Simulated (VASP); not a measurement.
Input of a VASP 6.6.1 run:

File INCAR:

```
PREC = Accurate
ENCUT = 420
EDIFF = 1E-6
ISMEAR = 0
SIGMA = 0.1
LREAL = F
LASPH = T
NELM = 120
ALGO = Normal
ISIF = 2
LWAVE = F
LCHARG = F
GGA = PE
NBANDS = 40
GGA_COMPAT = F
```

The input KPOINTS:

```
regular mesh
0
Gamma
  4 4 1
```

The input POSCAR:

```
Sr2TlB3H2I2
1.0
   -4.1746920000      0.0380760000      0.0404550000
   -0.0380760000      3.8959860000      0.0163180000
    0.1353450000     -0.0545930000    -13.4810420000
B Tl Sr H I
3 1 2 2 2
Direct
    0.0473598446      0.3474913386      0.9237935989
    0.5555492909      0.3261347277      0.8250403502
    0.3809626051      0.9289537998      0.9555534736
    0.9836642059      0.8346531456      0.8136934820
    0.4670203020      0.1345984875      0.2455642290
    0.9423495451      0.6890763977      0.5445002025
    0.0023752717      0.2177192758      0.3936895111
    0.4136890237      0.6504960342      0.3798850700
    0.3711943324      0.0044346226      0.6436873374
    0.0285315866      0.6289507332      0.1529980000
```

Potentials or basis: VASP PAW PBE potentials, release 64 (B, Tl_d, Sr_sv, H, I).

Command:

```sh
$ cat potpaw_PBE.64/B/POTCAR potpaw_PBE.64/Tl_d/POTCAR potpaw_PBE.64/Sr_sv/POTCAR potpaw_PBE.64/H/POTCAR potpaw_PBE.64/I/POTCAR > POTCAR
$ mpirun -np 1 vasp_std > vasp.out
```

Q: Predict the band gap on the k mesh.

A: Zero (bands 29 and 30 overlap by 1.02 eV).

Q: Predict the largest force.

A: 7.377 eV/Å.

Q: Estimate the pressure.

A: 4.9 GPa.

Stress tensor (GPa, compression positive):
```
 7.08 -3.35  4.79
-3.35  5.11 -2.86
 4.79 -2.86  2.56
```

Caveat: the k points lie up to 0.47 Å⁻¹ apart, too coarse for converged energies and pressures of a metal; spin-orbit coupling is left out, which moves the levels of the heavy elements.

Run time: the PBE single point behind this (10 atoms in its input) needed 3.1 min on one MPI rank of Intel Xeon 8481C. The host was shared, so the time is rough.
